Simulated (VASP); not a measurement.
InF (zincblende type), 2 atoms in the cell. The structure is cubic, space group F-43m (No. 216). The conventional cell has a = 6.009 Å, b = 6.009 Å, c = 6.009 Å, α = 90.00°, β = 90.00°, γ = 90.00°. Within 3.4 Å of In (site symmetry -43m) lie 4 F at 2.60 Å. Within 3.4 Å of F (site symmetry -43m) lie 4 In at 2.60 Å. 

```yaml
Program: VASP 6.6.1
Task: electric field gradients
Functional: r2SCAN
Potentials_or_basis: VASP PAW PBE potentials, release 64 (In_d, F)
Cutoff: 520 eV
k_mesh: 13 × 13 × 13
Occupations: fermi-dirac, width 0.05 eV
Spin: no spin polarisation
Dipole_correction: no
Further_INCAR_settings: ALGO = Normal; EDIFF = 1e-08; NBANDS = 17
```

Potentials or basis: VASP PAW PBE potentials, release 64 (In_d, F).

Command:

```sh
$ cat potpaw_PBE.64/In_d/POTCAR potpaw_PBE.64/F/POTCAR > POTCAR
$ cp INCAR.step1 INCAR
$ mpirun -np 1 vasp_std > vasp.out
$ cp INCAR.step2 INCAR
$ mpirun -np 1 vasp_std > vasp.out
```

Hardware: 1 thread of Intel(R) Xeon(R) 6975P-C (Granite Rapids), with other jobs on the host.

**Question.** How long does it take, and how much memory?

**Answer.** Wall time 2.2 min on 1 thread of Intel(R) Xeon(R) 6975P-C (Granite Rapids), on a shared host, peak memory 0.23 GiB. Counts: k points 84.
